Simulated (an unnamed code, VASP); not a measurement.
**Two plane-wave programs on B5W2**

```xyz
7
Lattice="4.1937 0.0000 0.0000 -2.0968 3.6318 0.0000 0.0000 0.0000 5.2400" Properties=species:S:1:pos:R:3 pbc="T T T"
B     2.0968    0.0000    2.6200
B    -1.0484    1.8159    2.6200
B     1.0484    1.8159    2.6200
B     0.0000    2.4212    0.0000
B     2.0968    1.2106    0.0000
W     0.0000    0.0000    2.6200
W     0.0000    0.0000    0.0000
```

Alike in both runs: task relaxation of cell and atoms; functional PBE; k mesh 12 × 12 × 8; occupations gaussian, width 0.1 eV; no spin polarisation.

|  | VASP | unnamed code |
| --- | --- | --- |
| version | VASP 6.6.1 | unnamed code |
| potentials or method | VASP PAW PBE potentials, release 64 (B, W_sv) | scalar-relativistic, plane waves, PAW |
| plane-wave cutoff (eV) | 600 | 420 |
| valence electrons in the cell | 43 | 43 |

```csv
,VASP,unnamed code,unnamed code less VASP
"gap on the k mesh at the Fermi level, each at its own relaxed structure (eV)",none,none,-
relaxed volume (Å³/atom),11.43,11.42,-0.012
relaxed length of the cell vector where the two differ most in proportion (Å),5.270,5.266,-0.0037
```

A gap of «none» marks a metal or a gap that the smearing closes.

Spin-orbit coupling is off throughout.

How long it took:

|  | VASP | unnamed code |
| --- | --- | --- |
| wall time | not given | 50 s |
| run on | 1 core | 1 thread |
| processor | virtual AMD Turin | Arm Neoverse V2 |
| launch command | `mpirun -np 1 vasp_std > vasp.out` | `dft run input.yaml --threads 1 --pin off --max-ram 2560MiB --backend cpu --events-out ev --progress --plain --runs-dir out` |

Each time is that of a single run on a host shared with other jobs, which can slow it. The unnamed code's time covers its whole relaxation, of 4 steps. The unnamed code was a development build. These times show the scale of the cost.
